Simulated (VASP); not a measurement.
Wanted: the native input for a VASP 6.6.1 run.

```
Task                   : single point
Functional             : PBE
Potentials or basis    : VASP PAW PBE potentials, release 64 (Y_sv, Nb_sv, O)
Cutoff                 : 520 eV
k mesh                 : 3 × 3 × 6
Occupations            : gaussian, width 0.1 eV
Spin                   : collinear spin
Starting moments       : [0.0, 0.0, 0.0, 1.2, 0.0, 0.0] μB
Dipole correction      : no
Further INCAR settings : ALGO = Normal; EDIFF = 1e-06; NBANDS = 42
```

The structure of Y3NbO2 lies in POSCAR:

```
Y3NbO2
1.0
    6.5431749302      0.0000000000      0.0000000000
   -3.2715874651      5.6665557110      0.0000000000
    0.0000000000      0.0000000000      2.9560324811
Y Nb O
3 1 2
Direct
    0.5000000000      0.0000000000      0.5000000000
    0.0000000000      0.5000000000      0.5000000000
    0.5000000000      0.5000000000      0.5000000000
    0.0000000000      0.0000000000      0.0000000000
    0.3333333333      0.6666666667      0.0000000000
    0.6666666667      0.3333333333      0.0000000000
```

The cell was generated, and may not be a known phase.

One way to write it, as run:

INCAR

```
SYSTEM = Y3NbO2
ALGO = Normal
EDIFF = 1E-6
ENCUT = 520
GGA = PE
ISIF = 2
ISMEAR = 0
ISPIN = 2
LASPH = .True.
LCHARG = .False.
LMAXMIX = 4
LORBIT = 11
LREAL = .False.
LWAVE = .False.
MAGMOM = 0 0 0 1.2 0 0
NBANDS = 42
NELM = 150
PREC = Accurate
SIGMA = 0.1
```

KPOINTS

```
k-points
0
Gamma
  3 3 6
  0 0 0
```

Potentials or basis: VASP PAW PBE potentials, release 64 (Y_sv, Nb_sv, O).

The run is started by

```sh
$ cat potpaw_PBE.64/Y_sv/POTCAR potpaw_PBE.64/Nb_sv/POTCAR potpaw_PBE.64/O/POTCAR > POTCAR
$ mpirun -np 1 vasp_std > vasp.out
```

Results of the run:

- Pressure: -0.2 GPa
- Net moment: 0.19 μB per cell
- Site moments: Y -0.00; Nb +0.11; O +0.00 μB
- Valence electrons inside the program's atomic spheres: Y 9.79; Nb 10.54; O 5.03

Caveat: the k points lie up to 0.37 Å⁻¹ apart.

Wall time 2.4 min on 1 thread of Intel(R) Xeon(R) 6975P-C (Granite Rapids) (shared host), peak memory 0.33 GiB.
